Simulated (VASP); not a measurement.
Write the native input for VASP 6.6.1 that does the following.

```
Task                   : molecular dynamics
Functional             : PBE
Dispersion             : D3(BJ)
Potentials or basis    : VASP PAW PBE potentials, release 64 (Ca_sv, F)
Cutoff                 : 440 eV
k mesh                 : 2 × 2 × 2
Occupations            : fermi-dirac, width 0.36 eV
Spin                   : no spin polarisation
Dipole correction      : no
Further INCAR settings : PREC = Normal; ALGO = Normal; EDIFF = 1e-05; ISYM = 0; MAXMIX = 40; IBRION = 0; POTIM = 1.5; NSW = 40
```

The structure of CaF2 lies in POSCAR:

```
CaF2
1.0
    5.6269070000      0.0000000000      0.0000000000
    0.0000000000      5.6269070000      0.0000000000
    0.0000000000      0.0000000000      5.6269070000
Ca F
4 8
Direct
    0.5000000000      0.5000000000      0.5000000000
    0.0000000000      0.0000000000      0.5000000000
    0.0000000000      0.5000000000      0.0000000000
    0.5000000000      0.0000000000      0.0000000000
    0.2500000000      0.2500000000      0.2500000000
    0.7500000000      0.7500000000      0.7500000000
    0.7500000000      0.7500000000      0.2500000000
    0.2500000000      0.2500000000      0.7500000000
    0.7500000000      0.2500000000      0.7500000000
    0.2500000000      0.7500000000      0.2500000000
    0.2500000000      0.7500000000      0.7500000000
    0.7500000000      0.2500000000      0.2500000000
```

The input as run:

INCAR

```
ALGO = Normal
EDIFF = 1E-5
ENCUT = 440
GGA = PE
GGA_COMPAT = False
IBRION = 0
ISIF = 2
ISMEAR = -1
ISYM = 0
IVDW = 12
LANGEVIN_GAMMA = 20 20
LASPH = True
LCHARG = False
LREAL = False
LWAVE = False
MAXMIX = 40
MDALGO = 3
NELM = 120
NELMIN = 4
NSW = 40
POTIM = 1.5
PREC = Normal
RANDOM_SEED = 219656 0 0
SIGMA = 0.36
TEBEG = 4200.0
TEEND = 4200.0
```

KPOINTS

```
k-points
0
Gamma
  2 2 2
```

Potentials or basis: VASP PAW PBE potentials, release 64 (Ca_sv, F).

Command:

```bash
$ cat potpaw_PBE.64/Ca_sv/POTCAR potpaw_PBE.64/F/POTCAR > POTCAR
$ mpirun -np 1 vasp_std > vasp.out
```

It gave:

| Property | Result |
| --- | --- |
| Dispersion energy per atom | -0.144 eV |

Caveat: the k points lie up to 0.56 Å⁻¹ apart.

Run time: 22 min on 1 thread of Intel(R) Xeon(R) Platinum 8259CL CPU @ 2.50GHz (Skylake/Cascade Lake), with other jobs on the host, peak memory 0.28 GiB.
